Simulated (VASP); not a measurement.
# WC (P-6m2) in VASP: a series of runs

The runs below take WC through single point, with r2SCAN.

Everything below comes from runs of VASP 6.6.1. Logs are shortened: lines on timing, memory, paths and dates and some standing lists are left out, and cuts for length are marked.

**1. The cell of the first run**

The structure is hexagonal, space group P-6m2 (No. 187). The conventional cell has a = 2.868 Å, b = 2.868 Å, c = 2.851 Å, α = 90.00°, β = 90.00°, γ = 120.00°. W (site symmetry -6m2) has 6 C at 2.19 Å and 8 W at 2.85 to 2.87 Å within 2.9 Å. C (site symmetry -6m2) has 6 W at 2.19 Å and 8 C at 2.85 to 2.87 Å within 2.9 Å.

**2. Single point, r2SCAN (biaxial strain in the a-b plane: -1.5 %, then relaxed in part)**

POSCAR reads:

```
WC
1.0
    2.8684144598      0.0000000000      0.0000000000
   -1.4342072299      2.4841197907      0.0000000000
    0.0000000000      0.0000000000      2.8513423277
W C
1 1
Direct
    0.0000000000      0.0000000000      0.0000000000
    0.6666666667      0.3333333333      0.5000000000
```

INCAR.step1 reads:

```
SYSTEM = WC
PREC     = Accurate       ! precision mode
ENCUT    = 520            ! plane-wave cutoff, eV
ISMEAR   = 0              ! smearing method
SIGMA    = 0.1            ! smearing width, eV
LREAL    = .False.        ! projectors in reciprocal space
LASPH    = .True.         ! aspherical terms in the spheres
NELM     = 60             ! most SCF steps
NBANDS   = 16             ! bands
GGA      = PE             ! functional
ALGO     = Normal         ! electronic algorithm
EDIFF    = 1E-4           ! SCF threshold, eV
LWAVE    = .True.         ! write WAVECAR
LCHARG   = .False.        ! write CHGCAR
```

INCAR.step2 reads:

```
SYSTEM = WC
PREC     = Accurate       ! precision mode
ENCUT    = 520            ! plane-wave cutoff, eV
EDIFF    = 1E-7           ! SCF threshold, eV
ISMEAR   = 0              ! smearing method
SIGMA    = 0.1            ! smearing width, eV
LREAL    = .False.        ! projectors in reciprocal space
LASPH    = .True.         ! aspherical terms in the spheres
NELM     = 60             ! most SCF steps
ALGO     = Normal         ! electronic algorithm
ISIF     = 2              ! what is computed and relaxed
LWAVE    = .False.        ! write WAVECAR
LCHARG   = .False.        ! write CHGCAR
METAGGA  = R2SCAN         ! meta-GGA
LMIXTAU  = .True.       
NBANDS   = 16             ! bands
ISTART   = 1
```

KPOINTS reads:

```
regular mesh
0
Gamma
  24 24 18
  0 0 0
```

Potentials or basis: VASP PAW PBE potentials, release 64 (W_sv, C).

Started as:

```
$ cat potpaw_PBE.64/W_sv/POTCAR potpaw_PBE.64/C/POTCAR > POTCAR
$ cp INCAR.step1 INCAR
$ mpirun -np 1 vasp_std > vasp.out
$ cp INCAR.step2 INCAR
$ mpirun -np 1 vasp_std > vasp.out
```

OUTCAR:

```text
SYSTEM = WC
   PREC = Accurate
   ENCUT = 520
   EDIFF = 1E-7
   ISMEAR = 0
   LREAL = .False.
   LASPH = .True.
   NELM = 60
   ISIF = 2
   METAGGA = R2SCAN
   ISTART = 1

 ion  position               nearest neighbor table
   1  0.000  0.000  0.000-   2 2.19   2 2.19   2 2.19   2 2.19   2 2.19   2 2.19
   2  0.667  0.333  0.500-   1 2.19   1 2.19   1 2.19   1 2.19   1 2.19   1 2.19

  LATTYP: Found a hexagonal cell.
 ALAT       =     2.8684144598
 C/A-ratio  =     0.9940482338

  Lattice vectors:

 A1 = (   2.8684144598,   0.0000000000,   0.0000000000)
 A2 = (  -1.4342072299,   2.4841197907,   0.0000000000)
 A3 = (   0.0000000000,   0.0000000000,   2.8513423277)

Analysis of symmetry for initial positions (statically):
=====================================================================
 Subroutine PRICEL returns:
 Original cell was already a primitive cell.

 Routine SETGRP: Setting up the symmetry group for a
 hexagonal supercell.

 Subroutine GETGRP returns: Found 12 space group operations
 (whereof 12 operations were pure point group operations)
 out of a pool of 24 trial point group operations.

The static configuration has the point symmetry D_3h.

Analysis of symmetry for dynamics (positions and initial velocities):
=====================================================================
 Subroutine PRICEL returns:
 Original cell was already a primitive cell.

 Routine SETGRP: Setting up the symmetry group for a
 hexagonal supercell.

 Subroutine GETGRP returns: Found 12 space group operations
 (whereof 12 operations were pure point group operations)
 out of a pool of 24 trial point group operations.

The dynamic configuration has the point symmetry D_3h.

 Subroutine INISYM returns: Found 12 space group operations
 (whereof 12 operations are pure point group operations),
 and found     1 'primitive' translations

----------------------------------------------------------------------------------------

                                     Primitive cell

  volume of cell :      20.3172

  direct lattice vectors                    reciprocal lattice vectors
     2.868414460  0.000000000  0.000000000     0.348624654  0.201278538  0.000000000
    -1.434207230  2.484119791  0.000000000     0.000000000  0.402557076  0.000000000
     0.000000000  0.000000000  2.851342328     0.000000000  0.000000000  0.350712010

  length of vectors
     2.868414460  2.868414460  2.851342328     0.402557076  0.402557076  0.350712010

  position of ions in fractional coordinates (direct lattice)
     0.000000000  0.000000000  0.000000000
     0.666666667  0.333333333  0.500000000

  ion indices of the primitive-cell ions
   primitive index   ion index
                 1           1
                 2           2

----------------------------------------------------------------------------------------

 KPOINTS: regular mesh

Automatic generation of k-mesh.
 Grid dimensions read from file:
 generate k-points for:   24   24   18

 Generating k-lattice:

  Cartesian coordinates                     Fractional coordinates (reciprocal lattice)
     0.014526027  0.008386606  0.000000000     0.041666667  0.000000000  0.000000000
     0.000000000  0.016773212  0.000000000     0.000000000  0.041666667  0.000000000
     0.000000000  0.000000000  0.019484001     0.000000000  0.000000000  0.055555556

  Length of vectors
     0.016773212  0.016773212  0.019484001

  Shift w.r.t. Gamma in fractional coordinates (k-lattice)
     0.000000000  0.000000000  0.000000000

 Subroutine IBZKPT returns following result:
 ===========================================

 Found    610 irreducible k-points:

 Following reciprocal coordinates:
            Coordinates               Weight
  0.000000  0.000000  0.000000      1.000000
  0.041667 -0.000000  0.000000      6.000000
  0.083333 -0.000000  0.000000      6.000000
  0.125000 -0.000000  0.000000      6.000000
  0.166667 -0.000000  0.000000      6.000000
  0.208333 -0.000000  0.000000      6.000000
[... 16 lines left out ...]
  0.416667  0.041667  0.000000     12.000000
  0.458333  0.041667  0.000000     12.000000
 [... further k-points ...]
   k-points           NKPTS =    610   k-points in BZ     NKDIM =    610   number of bands    NBANDS=     16
   number of dos      NEDOS =    301   number of ions     NIONS =      2
   total plane-waves  NPLWV =  13824
   dimension x,y,z NGX =    24 NGY =   24 NGZ =   24
   dimension x,y,z NGXF=    48 NGYF=   48 NGZF=   48
   ions per type =               1   1
   NGX,Y,Z   is equivalent  to a cutoff of  13.91, 13.91, 13.99 a.u.
   NGXF,Y,Z  is equivalent  to a cutoff of  27.82, 27.82, 27.99 a.u.
 SYSTEM =  WC
   PREC   = accura    normal or accurate (medium, high low for compatibility)
   ISTART =      1    job   : 0-new  1-cont  2-samecut
   ICHARG =      0    charge: 1-file 2-atom 10-const
   ISPIN  =      1    spin polarized calculation?
   LNONCOLLINEAR =      F non collinear calculations
   LSORBIT =      F    spin-orbit coupling
   LASPH  =      T    aspherical Exc in radial PAW
   ENCUT  =  520.0 eV  38.22 Ry    6.18 a.u.   5.33  5.33  5.30*2*pi/ulx,y,z
   NELM   =     60;   NELMIN=  2; NELMDL=  0     # of ELM steps
   EDIFF  = 0.1E-06   stopping-criterion for ELM
   LREAL  =      F    real-space projection
   EDIFFG = 0.1E-05   stopping-criterion for IOM
   NSW    =      0    number of steps for IOM
   IBRION =     -1    ionic relax: 0-MD 1-quasi-New 2-CG
   NFREE  =      0    steps in history (QN), initial steepest desc. (CG)
   ISIF   =      2    stress and relaxation
   ISYM   =      2    0-nonsym 1-usesym 2-fastsym
   POTIM  = 0.5000    time-step for ionic-motion
   TEBEG  =    0.0;   TEEND  =   0.0 temperature during run
   PSTRESS=    0.0 pullay stress
   NELECT =      18.0000    total number of electrons
   NUPDOWN=      -1.0000    fix difference up-down
   EMIN   =  10.00;   EMAX   =-10.00  energy-range for DOS
   EFERMI =   0.00;   METHOD = LEGACY
   ISMEAR =     0;   SIGMA  =   0.10  broadening in eV -4-tet -1-fermi 0-gaus
   EFERMI_NEDOS =   21; number of points for ismear=-14 and -15
   IALGO  =     38    algorithm
   IMIX   =      4    mixing-type and parameters
     AMIX     =   0.40;   BMIX     =  1.00
     AMIX_MAG =   1.60;   BMIX_MAG =  1.00
  volume/ion in A,a.u.               =      10.16        68.55
  Fermi-wavevector in a.u.,A,eV,Ry     =   1.572333  2.971278 33.636726  2.472230
  Thomas-Fermi vector in A             =   2.673783
   LORBIT       =      0    0 simple, 1 ext, 2 COOP (PROOUT), +10 PAW based schemes
   METAGGA = R2SCAN    functional components
   LHFCALC =     F    Hartree Fock is set to
   AEXX    =    0.0000 exact exchange contribution
   IVDW    =     0    specifies the selected vdW correction
   LEPSILON=     F    determine dielectric tensor
   LRPA    =     F    only Hartree local field effects (RPA)
 non-spin polarized calculation
 Gauss-broadening in eV      SIGMA  =   0.10
  energy-cutoff  :      520.00
  volume of cell :       20.32
 maximum number of plane-waves:       563
 NGX is ok and might be reduce to    24

 number of electron      17.9999998 magnetization

 Free energy of the ion-electron system (eV)
  ---------------------------------------------------
  ext. energy  EPLUGINS =         0.00000000
  ---------------------------------------------------
  free energy    TOTEN  =       -61.57867261 eV

  energy without entropy =      -61.57749131  energy(sigma->0) =      -61.57808196

 E-fermi :  11.2521     XC(G=0): -15.1120

 val. band max:       11.2390271039   @ k =   0.5000  -0.0000   0.3889
 cond. band min:      11.2521991510   @ k =   0.3333   0.2917   0.0556
 fundamental gap:      0.0131720471
 Fermi energy:        11.2521249367

 k-point     1 :       0.0000    0.0000    0.0000
  band No.  band energies     occupation
      1     -64.6392      2.00000
      2     -27.9866      2.00000
      3     -27.8004      2.00000
      4     -27.8004      2.00000
      5      -4.1329      2.00000
      6       6.6189      2.00000
[... 8 lines left out ...]
     15      26.6311      0.00000
     16      29.2063      0.00000

 k-point     2 :       0.0417   -0.0000    0.0000
  band No.  band energies     occupation
      1     -64.6379      2.00000
      2     -27.9843      2.00000
      3     -27.8182      2.00000
      4     -27.8044      2.00000
      5      -4.0834      2.00000
      6       6.6476      2.00000
[... 8 lines left out ...]
     15      26.5127      0.00000
     16      29.3135      0.00000

 k-point     3 :       0.0833   -0.0000    0.0000
  band No.  band energies     occupation
      1     -64.6340      2.00000
      2     -27.9774      2.00000
      3     -27.8701      2.00000
      4     -27.8160      2.00000
      5      -3.9374      2.00000
      6       6.7094      2.00000
[... 8 lines left out ...]
     15      26.2677      0.00000
     16      29.6281      0.00000

 k-point     4 :       0.1250   -0.0000    0.0000
  band No.  band energies     occupation
      1     -64.6279      2.00000
      2     -27.9665      2.00000
      3     -27.9519      2.00000
      4     -27.8344      2.00000
      5      -3.7017      2.00000
      6       6.6757      2.00000
[... 8 lines left out ...]
     15      26.0511      0.00000
     16      30.1298      0.00000
[... 324 lines left out ...]
 k-point    22 :       0.3750    0.0417    0.0000
  band No.  band energies     occupation
      1     -64.5689      2.00000
      2     -28.6792      2.00000
      3     -28.0151      2.00000
      4     -27.8618      2.00000
      5      -1.0414      2.00000
      6       4.2082      2.00000
[... 8 lines left out ...]
     15      26.5914      0.00000
     16      29.8525      0.00000

 k-point    23 :       0.4167    0.0417    0.0000
  band No.  band energies     occupation
      1     -64.5638      2.00000
      2     -28.7385      2.00000
      3     -28.0302      2.00000
      4     -27.8527      2.00000
      5      -0.7418      2.00000
      6       4.0015      2.00000
[... 8 lines left out ...]
     15      25.8135      0.00000
     16      30.5194      0.00000

 k-point    24 :       0.4583    0.0417    0.0000
  band No.  band energies     occupation
      1     -64.5612      2.00000
      2     -28.7690      2.00000
      3     -28.0380      2.00000
      4     -27.8480      2.00000
      5      -0.5771      2.00000
      6       3.8917      2.00000
[... 8 lines left out ...]
     15      25.3810      0.00000
     16      30.9058      0.00000

 [... further k-points ...]
[... 5 lines left out ...]
  --------------------------------------------------------------------------------------
  -------------------------------------------------------------------------------------
  Total        2.1255283      2.1255283      0.2942271     -0.0000000     -0.0000000      0.0000000
  in kB      167.6153025    167.6153025     23.2022124     -0.0000000     -0.0000000      0.0000000
  external PRESSURE =     119.4776058 kB  Pullay stress =       0.0000000 kB

 VOLUME and BASIS-vectors are now :
 -----------------------------------------------------------------------------
  energy-cutoff  :      520.00
  volume of cell :       20.32
      direct lattice vectors                 reciprocal lattice vectors
     2.868414460  0.000000000  0.000000000     0.348624654  0.201278538  0.000000000
    -1.434207230  2.484119791  0.000000000     0.000000000  0.402557076  0.000000000
     0.000000000  0.000000000  2.851342328     0.000000000  0.000000000  0.350712010

 POSITION                                       TOTAL-FORCE (eV/Angst)
 -----------------------------------------------------------------------------------
      0.00000      0.00000      0.00000         0.000000      0.000000      0.000000
      1.43421      0.82804      1.42567        -0.000000      0.000000      0.000000
 -----------------------------------------------------------------------------------
    total drift:                               -0.000000      0.000000      0.000000

  FREE ENERGIE OF THE ION-ELECTRON SYSTEM (eV)
  ---------------------------------------------------
  free  energy   TOTEN  =       -61.5786726138 eV

  energy  without entropy=      -61.5774913084  energy(sigma->0) =      -61.57808196
```

It took 5.8 min on 1 thread of AMD EPYC 9R45 (Zen 5), shared host; peak memory 0.28 GiB.

What came out:

```yaml
Free_energy: -61.5787 eV
Pressure: 11.9 GPa
Band_gap_on_the_k_mesh: zero (bands 9 and 10 overlap by 1.25 eV)
```

Levels at points of the mesh, in eV from the Fermi level:
| k point | band 6 | band 7 | band 8 | band 9 | band 10 | band 11 | band 12 | band 13 |
| --- | --- | --- | --- | --- | --- | --- | --- | --- |
| (0.00, 0.00, 0.00) | -4.63 | -3.42 | -3.42 | -0.07 | 3.50 | 3.50 | 6.02 | 6.02 |
| (0.50, 0.00, 0.00) | -7.39 | -4.06 | -3.79 | -0.37 | 2.50 | 5.02 | 5.49 | 7.33 |
| (0.00, 0.00, 0.50) | -9.17 | -1.95 | -1.95 | -0.61 | -0.61 | 3.58 | 5.02 | 5.02 |
| (0.50, 0.00, 0.50) | -6.86 | -4.47 | -4.44 | 0.24 | 4.89 | 5.54 | 7.19 | 9.91 |

Caveat: the cell differs from its parent crystal (biaxial strain in the a-b plane: -1.5 %, then relaxed in part); the stress differs along the axes, from 2 to 17 GPa; the PAW data sets were made with another functional, which shifts forces and pressure a little; spin-orbit coupling is left out, which moves the levels of the heavy elements.

**3. Single point, r2SCAN (biaxial strain in the a-b plane: -1.5 %)**

Edit POSCAR of step 2 so:

```diff
@@ -4,3 +4,3 @@
    -1.4342072299      2.4841197907      0.0000000000
-    0.0000000000      0.0000000000      2.8513423277
+    0.0000000000      0.0000000000      2.8617166914
 W C
```

INCAR.step1 reads:

```
SYSTEM = WC
ALGO = Normal
EDIFF = 1E-4
ENCUT = 520
GGA = PE
ISMEAR = 0
LASPH = .TRUE.
LCHARG = .FALSE.
LREAL = .FALSE.
LWAVE = .TRUE.
NBANDS = 16
NELM = 60
PREC = Accurate
SIGMA = 0.1
```

INCAR.step2 reads:

```
SYSTEM = WC
ALGO = Normal
EDIFF = 1E-6
ENCUT = 520
ISIF = 2
ISMEAR = 0
ISTART = 1
LASPH = .TRUE.
LCHARG = .FALSE.
LMIXTAU = .TRUE.
LREAL = .FALSE.
LWAVE = .FALSE.
METAGGA = R2SCAN
NBANDS = 16
NELM = 60
PREC = Accurate
SIGMA = 0.1
```

KPOINTS reads:

```
k-points
0
G
  24 24 18
  0 0 0
```

Potentials or basis: VASP PAW PBE potentials, release 64 (W_sv, C).

Started as:

```
$ cat potpaw_PBE.64/W_sv/POTCAR potpaw_PBE.64/C/POTCAR > POTCAR
$ cp INCAR.step1 INCAR
$ mpirun -np 1 vasp_std > vasp.out
$ cp INCAR.step2 INCAR
$ mpirun -np 1 vasp_std > vasp.out
```

Wall time 5.1 min (1 thread of AMD EPYC 9R45 (Zen 5), shared host); peak memory 0.28 GiB.

The run converged. Its results:

```
Free energy            : -61.5789 eV
Pressure               : 10.2 GPa
Band gap on the k mesh : zero (bands 9 and 10 overlap by 1.21 eV)
```

Stress tensor (GPa, compression positive):
```
15.97  0.00  0.00
 0.00 15.97  0.00
 0.00  0.00 -1.47
```

Levels at points of the mesh, in eV from the Fermi level:
| k point | band 5 | band 6 | band 7 | band 8 | band 9 | band 10 | band 11 | band 12 | band 13 | band 14 |
| --- | --- | --- | --- | --- | --- | --- | --- | --- | --- | --- |
| (0.00, 0.00, 0.00) | -15.35 | -4.62 | -3.38 | -3.38 | -0.11 | 3.48 | 3.48 | 5.98 | 5.98 | 7.17 |
| (0.50, 0.00, 0.00) | -11.80 | -7.36 | -4.08 | -3.77 | -0.34 | 2.47 | 5.02 | 5.50 | 7.29 | 10.10 |
| (0.00, 0.00, 0.50) | -11.26 | -9.15 | -1.90 | -1.90 | -0.60 | -0.60 | 3.50 | 5.03 | 5.03 | 10.65 |
| (0.50, 0.00, 0.50) | -12.11 | -6.84 | -4.47 | -4.39 | 0.23 | 4.89 | 5.49 | 7.15 | 9.87 | 10.98 |

Caveat: the cell differs from its parent crystal (biaxial strain in the a-b plane: -1.5 %); the stress differs along the axes, from -1 to 16 GPa; the PAW data sets were made with another functional, which shifts forces and pressure a little; spin-orbit coupling is left out, which moves the levels of the heavy elements.
